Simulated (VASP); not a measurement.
The system is Ga2SnO2.

```xyz
5
Lattice="3.7459 0.0000 0.0000 0.0000 3.7459 0.0000 0.0000 0.0000 6.2178" Properties=species:S:1:pos:R:3 pbc="T T T"
Ga    1.8730    1.8730    1.6256
Ga    1.8730    1.8730    4.5922
Sn    0.0000    0.0000    3.1089
O     0.0000    1.8730    0.0000
O     1.8730    0.0000    0.0000
```

The cell was generated, and may not be a known phase.

* Program: VASP 6.6.1
* Task: relaxation of cell and atoms
* Functional: PBE
* Potentials or basis: VASP PAW PBE potentials, release 64 (Ga_d, Sn_d, O)
* Cutoff: 600 eV
* k mesh: 3 × 3 × 2
* Occupations: gaussian, width 0.15 eV
* Spin: no spin polarisation

At the start: pressure -8.6 GPa; volume 17.45 Å³/atom.

Question: Where does the relaxation end?

Answer: Over 14 steps the energy falls by 544.0 meV/atom and the volume is 15.66 Å³/atom (-10.2 %); space group P4/mmm (No. 123, to 0.1 Å) before and after.

The path:
| step | energy change (eV) | largest force (eV/Å) | pressure (GPa) | volume (Å³) |
| --- | --- | --- | --- | --- |
| 1 | 0.0000 | 4.2220 | -8.59 | 87.25 |
| 2 | -1.9255 | 2.7919 | -1.35 | 75.95 |
| 3 | -2.1563 | 0.3098 | 8.17 | 70.75 |
| 4 | -2.1764 | 1.1898 | 5.07 | 72.06 |
| 5 | -2.1780 | 0.9899 | 5.81 | 71.73 |
| 6 | -2.4038 | 0.4868 | 1.94 | 76.08 |
| 7 | -2.4110 | 0.8771 | 1.19 | 77.30 |
| 8 | -2.5903 | 0.0028 | -3.22 | 81.16 |
| 9 | -2.6039 | 0.5051 | -5.39 | 83.26 |
| 10 | -2.6096 | 0.2776 | -4.50 | 82.37 |
| 11 | -2.6824 | 0.5391 | -1.79 | 79.37 |
| 12 | -2.6953 | 0.4431 | -2.66 | 80.20 |
| 13 | -2.7112 | 0.3822 | 1.49 | 77.24 |
| 14 | -2.7198 | 0.0732 | -0.15 | 78.32 |

Final structure:
```
CELL_PARAMETERS angstrom
3.43350 0.00000 0.00000
0.00000 3.43350 0.00000
0.00000 0.00000 6.64381
ATOMIC_POSITIONS crystal
Ga 0.50000 0.50000 0.19405
Ga 0.50000 0.50000 0.80595
Sn 0.00000 0.00000 0.50000
O 0.00000 0.50000 0.00000
O 0.50000 0.00000 0.00000
```

Caveat: the k points lie up to 0.61 Å⁻¹ apart in the final cell, too coarse for converged energies and pressures of a metal; the relaxation stopped at a loose force limit of 0.08 eV/Å, so its end isn't a converged minimum.

Cost: the PBE cell relaxation behind this (5 atoms in its input) needed 5.4 min on one MPI rank of Intel Xeon 8481C. Command: `mpirun -np 1 vasp_std > vasp.out`. The host was shared, so the time is rough.
